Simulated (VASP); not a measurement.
# Ti3Nb in VASP: further runs

Runs on Ti3Nb. Level: LDA. Tasks: single point.

Program: VASP 6.6.1. These are calculated values, not measurements. Logs are shortened: lines on timing, memory, paths and dates and some standing lists are left out, and cuts for length are marked.

## 1. The cell of the first run

The structure is tetragonal, space group P4/mmm (No. 123). Conventional cell: a = 3.828 Å, b = 3.828 Å, c = 4.030 Å, α = 90.00°, β = 90.00°, γ = 90.00°. Ti (site symmetry mmm) has 8 Ti at 2.71 to 2.78 Å and 4 Nb at 2.78 Å within 3.6 Å. Ti (site symmetry 4/mmm) has 4 Nb at 2.71 Å and 8 Ti at 2.78 Å within 3.6 Å. Within 3.6 Å of Nb (site symmetry 4/mmm) lie 12 Ti at 2.71 to 2.78 Å.

## 2. Single point, LDA (strain -0.050 along x and y, +0.000 along z)

INCAR

```
ALGO = All ; EDIFF = 1E-6
ENCUT = 590 ; GGA_COMPAT = F
ISEARCH = 1 ; ISIF = 2
ISMEAR = 0 ; KPAR = 4
LASPH = T ; LCHARG = F
LREAL = F ; LWAVE = F
NBANDS = 32 ; NELM = 300
PREC = Accurate ; SIGMA = 0.15
```

KPOINTS

```
k-points
0
Gamma
  12 12 12
```

POSCAR

```
Ti3Nb
1.0
    3.8281304077      0.0000000000      0.0000000000
    0.0000000000      3.8281304077      0.0000000000
    0.0000000000      0.0000000000      4.0296109555
Ti Nb
3 1
Direct
    0.0000000000      0.5000000000      0.5000000000
    0.5000000000      0.0000000000      0.5000000000
    0.5000000000      0.5000000000      0.0000000000
    0.0000000000      0.0000000000      0.0000000000
```

Potentials or basis: VASP PAW LDA potentials, release 64 (Ti_sv, Nb_sv).

On the command line:

```sh
cat potpaw_LDA.64/Ti_sv/POTCAR potpaw_LDA.64/Nb_sv/POTCAR > POTCAR
mpirun -np 4 vasp_std > vasp.out
```

OUTCAR:

```text
EDIFF = 1E-6
   ENCUT = 590
   ISIF = 2
   ISMEAR = 0
   LASPH = T
   LREAL = F
   NELM = 300
   PREC = Accurate

 ion  position               nearest neighbor table
   1  0.000  0.500  0.500-   2 2.71   2 2.71   2 2.71   2 2.71   4 2.78   3 2.78   4 2.78   4 2.78
                             4 2.78   3 2.78   3 2.78   3 2.78
   2  0.500  0.000  0.500-   1 2.71   1 2.71   1 2.71   1 2.71   4 2.78   3 2.78   3 2.78   3 2.78
                             4 2.78   4 2.78   4 2.78   3 2.78
   3  0.500  0.500  0.000-   4 2.71   4 2.71   4 2.71   4 2.71   2 2.78   2 2.78   2 2.78   2 2.78
                             1 2.78   1 2.78   1 2.78   1 2.78
   4  0.000  0.000  0.000-   3 2.71   3 2.71   3 2.71   3 2.71   2 2.78   1 2.78   2 2.78   1 2.78
                             2 2.78   1 2.78   2 2.78   1 2.78

  LATTYP: Found a simple tetragonal cell.
 ALAT       =     3.8281304077
 C/A-ratio  =     1.0526315790

  Lattice vectors:

 A1 = (   3.8281304077,   0.0000000000,   0.0000000000)
 A2 = (   0.0000000000,   3.8281304077,   0.0000000000)
 A3 = (   0.0000000000,   0.0000000000,   4.0296109555)

Analysis of symmetry for initial positions (statically):
=====================================================================
 Subroutine PRICEL returns:
 Original cell was already a primitive cell.

 Routine SETGRP: Setting up the symmetry group for a
 simple tetragonal supercell.

 Subroutine GETGRP returns: Found 16 space group operations
 (whereof 16 operations were pure point group operations)
 out of a pool of 16 trial point group operations.

The static configuration has the point symmetry D_4h.

Analysis of symmetry for dynamics (positions and initial velocities):
=====================================================================
 Subroutine PRICEL returns:
 Original cell was already a primitive cell.

 Routine SETGRP: Setting up the symmetry group for a
 simple tetragonal supercell.

 Subroutine GETGRP returns: Found 16 space group operations
 (whereof 16 operations were pure point group operations)
 out of a pool of 16 trial point group operations.

The dynamic configuration has the point symmetry D_4h.

 Subroutine INISYM returns: Found 16 space group operations
 (whereof 16 operations are pure point group operations),
 and found     1 'primitive' translations

----------------------------------------------------------------------------------------

                                     Primitive cell

  volume of cell :      59.0523

  direct lattice vectors                    reciprocal lattice vectors
     3.828130408  0.000000000  0.000000000     0.261224121  0.000000000  0.000000000
     0.000000000  3.828130408  0.000000000     0.000000000  0.261224121  0.000000000
     0.000000000  0.000000000  4.029610955     0.000000000  0.000000000  0.248162915

  length of vectors
     3.828130408  3.828130408  4.029610955     0.261224121  0.261224121  0.248162915

  position of ions in fractional coordinates (direct lattice)
     0.000000000  0.500000000  0.500000000
     0.500000000  0.000000000  0.500000000
     0.500000000  0.500000000  0.000000000
     0.000000000  0.000000000  0.000000000

  ion indices of the primitive-cell ions
   primitive index   ion index
                 1           1
                 2           2
                 3           3
                 4           4

----------------------------------------------------------------------------------------

 KPOINTS: k-points

Automatic generation of k-mesh.
 Grid dimensions read from file:
 generate k-points for:   12   12   12

 Generating k-lattice:

  Cartesian coordinates                     Fractional coordinates (reciprocal lattice)
     0.021768677  0.000000000  0.000000000     0.083333333  0.000000000  0.000000000
     0.000000000  0.021768677  0.000000000     0.000000000  0.083333333  0.000000000
     0.000000000  0.000000000  0.020680243     0.000000000  0.000000000  0.083333333

  Length of vectors
     0.021768677  0.021768677  0.020680243

  Shift w.r.t. Gamma in fractional coordinates (k-lattice)
     0.000000000  0.000000000  0.000000000

 Subroutine IBZKPT returns following result:
 ===========================================

 Found    196 irreducible k-points:

 Following reciprocal coordinates:
            Coordinates               Weight
  0.000000  0.000000  0.000000      1.000000
  0.083333  0.000000  0.000000      4.000000
  0.166667  0.000000  0.000000      4.000000
  0.250000  0.000000  0.000000      4.000000
  0.333333  0.000000  0.000000      4.000000
  0.416667  0.000000  0.000000      4.000000
[... 16 lines left out ...]
  0.333333  0.333333  0.000000      4.000000
  0.416667  0.333333  0.000000      8.000000
 [... further k-points ...]
   k-points           NKPTS =    196   k-points in BZ     NKDIM =    196   number of bands    NBANDS=     32
   number of dos      NEDOS =    301   number of ions     NIONS =      4
   total plane-waves  NPLWV =  28800
   dimension x,y,z NGX =    30 NGY =   30 NGZ =   32
   dimension x,y,z NGXF=    60 NGYF=   60 NGZF=   64
   ions per type =               3   1
   NGX,Y,Z   is equivalent  to a cutoff of  13.03, 13.03, 13.20 a.u.
   NGXF,Y,Z  is equivalent  to a cutoff of  26.06, 26.06, 26.40 a.u.
 SYSTEM =  unknown system
   PREC   = accura    normal or accurate (medium, high low for compatibility)
   ISTART =      0    job   : 0-new  1-cont  2-samecut
   ICHARG =      2    charge: 1-file 2-atom 10-const
   ISPIN  =      1    spin polarized calculation?
   LNONCOLLINEAR =      F non collinear calculations
   LSORBIT =      F    spin-orbit coupling
   LASPH  =      T    aspherical Exc in radial PAW
   ENCUT  =  590.0 eV  43.36 Ry    6.59 a.u.   7.58  7.58  7.98*2*pi/ulx,y,z
   NELM   =    300;   NELMIN=  2; NELMDL= -5     # of ELM steps
   EDIFF  = 0.1E-05   stopping-criterion for ELM
   LREAL  =      F    real-space projection
   EDIFFG = 0.1E-04   stopping-criterion for IOM
   NSW    =      0    number of steps for IOM
   IBRION =     -1    ionic relax: 0-MD 1-quasi-New 2-CG
   NFREE  =      0    steps in history (QN), initial steepest desc. (CG)
   ISIF   =      2    stress and relaxation
   ISYM   =      2    0-nonsym 1-usesym 2-fastsym
   POTIM  = 0.5000    time-step for ionic-motion
   TEBEG  =    0.0;   TEEND  =   0.0 temperature during run
   PSTRESS=    0.0 pullay stress
   NELECT =      49.0000    total number of electrons
   NUPDOWN=      -1.0000    fix difference up-down
   EMIN   =  10.00;   EMAX   =-10.00  energy-range for DOS
   EFERMI =   0.00;   METHOD = LEGACY
   ISMEAR =     0;   SIGMA  =   0.15  broadening in eV -4-tet -1-fermi 0-gaus
   EFERMI_NEDOS =   21; number of points for ismear=-14 and -15
   IALGO  =     58    algorithm
   IMIX   =      4    mixing-type and parameters
     AMIX     =   0.40;   BMIX     =  1.00
     AMIX_MAG =   1.60;   BMIX_MAG =  1.00
  volume/ion in A,a.u.               =      14.76        99.63
  Fermi-wavevector in a.u.,A,eV,Ry     =   1.538372  2.907101 32.199386  2.366588
  Thomas-Fermi vector in A             =   2.644750
   LORBIT       =      0    0 simple, 1 ext, 2 COOP (PROOUT), +10 PAW based schemes
   GGA     = CA    functional components
   LHFCALC =     F    Hartree Fock is set to
   AEXX    =    0.0000 exact exchange contribution
   IVDW    =     0    specifies the selected vdW correction
   LEPSILON=     F    determine dielectric tensor
   LRPA    =     F    only Hartree local field effects (RPA)
 non-spin polarized calculation
 Gauss-broadening in eV      SIGMA  =   0.15
  energy-cutoff  :      590.00
  volume of cell :       59.05
 maximum number of plane-waves:      1948
   NGX = 15   NGY = 15   NGZ = 15

 number of electron      49.0000018 magnetization

 Free energy of the ion-electron system (eV)
  ---------------------------------------------------
  ext. energy  EPLUGINS =         0.00000000
  ---------------------------------------------------
  free energy    TOTEN  =       -36.29312686 eV

  energy without entropy =      -36.23386018  energy(sigma->0) =      -36.26349352

 E-fermi :  10.9813     XC(G=0): -12.8949

 val. band max:       10.9790622534   @ k =   0.5000   0.2500   0.4167
 cond. band min:      10.9832840441   @ k =   0.2500   0.1667   0.0000
 fundamental gap:      0.0042217907
 Fermi energy:        10.9813242774

 k-point     1 :       0.0000    0.0000    0.0000
  band No.  band energies     occupation
      1     -44.8079      2.00000
      2     -44.5459      2.00000
      3     -44.5319      2.00000
      4     -42.7928      2.00000
      5     -21.8171      2.00000
      6     -21.8171      2.00000
[... 24 lines left out ...]
     31      15.4619      0.00000
     32      15.4624      0.00000

 k-point     2 :       0.0833    0.0000    0.0000
  band No.  band energies     occupation
      1     -44.8031      2.00000
      2     -44.5466      2.00000
      3     -44.5351      2.00000
      4     -42.7938      2.00000
      5     -21.8057      2.00000
      6     -21.8019      2.00000
[... 24 lines left out ...]
     31      15.1404      0.00000
     32      15.1750      0.00000

 k-point     3 :       0.1667    0.0000    0.0000
  band No.  band energies     occupation
      1     -44.7891      2.00000
      2     -44.5528      2.00000
      3     -44.5403      2.00000
      4     -42.7966      2.00000
      5     -21.7726      2.00000
      6     -21.7634      2.00000
[... 24 lines left out ...]
     31      14.4926      0.00000
     32      14.8474      0.00000

 k-point     4 :       0.2500    0.0000    0.0000
  band No.  band energies     occupation
      1     -44.7673      2.00000
      2     -44.5700      2.00000
      3     -44.5415      2.00000
      4     -42.8003      2.00000
      5     -21.7208      2.00000
      6     -21.7155      2.00000
[... 654 lines left out ...]
     31      13.3393      0.00000
     32      13.6061      0.00000

 k-point    23 :       0.3333    0.3333    0.0000
  band No.  band energies     occupation
      1     -44.6917      2.00000
      2     -44.6052      2.00000
      3     -44.5703      2.00000
      4     -42.8089      2.00000
      5     -21.7409      2.00000
      6     -21.5890      2.00000
[... 24 lines left out ...]
     31      13.4674      0.00000
     32      13.8007      0.00000

 k-point    24 :       0.4167    0.3333    0.0000
  band No.  band energies     occupation
      1     -44.6705      2.00000
      2     -44.6193      2.00000
      3     -44.5754      2.00000
      4     -42.8101      2.00000
      5     -21.7307      2.00000
      6     -21.6495      2.00000
[... 24 lines left out ...]
     31      13.2787      0.00000
     32      13.5893      0.00000

 [... further k-points ...]

------------------------ aborting loop because EDIFF is reached ----------------------------------------

  FORCE on cell =-STRESS in cart. coord.  units (eV):
  Direction    XX          YY          ZZ          XY          YZ          ZX
  --------------------------------------------------------------------------------------
  -------------------------------------------------------------------------------------
  Total        5.7723792      5.7723792      6.6931149      0.0000000      0.0000000      0.0000000
  in kB      156.6133829    156.6133829    181.5943345      0.0000000      0.0000000      0.0000000
  external PRESSURE =     164.9403668 kB  Pullay stress =       0.0000000 kB

 VOLUME and BASIS-vectors are now :
 -----------------------------------------------------------------------------
  energy-cutoff  :      590.00
  volume of cell :       59.05
      direct lattice vectors                 reciprocal lattice vectors
     3.828130408  0.000000000  0.000000000     0.261224121  0.000000000  0.000000000
     0.000000000  3.828130408  0.000000000     0.000000000  0.261224121  0.000000000
     0.000000000  0.000000000  4.029610955     0.000000000  0.000000000  0.248162915

 POSITION                                       TOTAL-FORCE (eV/Angst)
 -----------------------------------------------------------------------------------
      0.00000      1.91407      2.01481         0.000000      0.000000      0.000000
      1.91407      0.00000      2.01481         0.000000      0.000000      0.000000
      1.91407      1.91407      0.00000         0.000000      0.000000      0.000000
      0.00000      0.00000      0.00000         0.000000      0.000000      0.000000
 -----------------------------------------------------------------------------------
    total drift:                                0.000000      0.000000     -0.000000

  FREE ENERGIE OF THE ION-ELECTRON SYSTEM (eV)
  ---------------------------------------------------
  free  energy   TOTEN  =       -36.2931268585 eV

  energy  without entropy=      -36.2338584232  energy(sigma->0) =      -36.26349264
```

Wall time 77 s (4 MPI ranks of AMD EPYC 9R45 (Zen 5), shared host); peak memory 0.8 GiB.

Results:

| Property | Result |
| --- | --- |
| Free energy | -36.2931 eV |
| Pressure | 16.5 GPa |
| Band gap on the k mesh | zero (an odd number of electrons rules out a gap without spin polarisation) |

Stress tensor (GPa, compression positive):
```
15.66  0.00  0.00
 0.00 15.66  0.00
 0.00  0.00 18.16
```

Levels at points of the mesh, in eV from the Fermi level:
```
           k point  band 21  band 22  band 23  band 24  band 25  band 26  band 27  band 28
(0.00, 0.00, 0.00)    -2.88    -2.88    -2.77     0.36     0.91     0.91     2.61     3.27
(0.50, 0.00, 0.00)    -1.60    -1.25    -0.96    -0.84    -0.52    -0.18     1.40     1.41
(0.50, 0.50, 0.00)    -1.30    -1.30    -0.88    -0.80    -0.45    -0.43    -0.26    -0.26
(0.00, 0.00, 0.50)    -1.76    -1.08    -0.98    -0.98    -0.34    -0.34     0.74     0.90
(0.50, 0.00, 0.50)    -0.94    -0.91    -0.90    -0.49    -0.47    -0.36    -0.30    -0.11
(0.50, 0.50, 0.50)    -0.07     0.24     0.33     0.33     0.59     0.87     0.87     0.89
```

Caveat: the cell differs from its parent crystal (strain -0.050 along x and y, +0.000 along z); the cell stands under pressure.

[end of part 1 of 2]
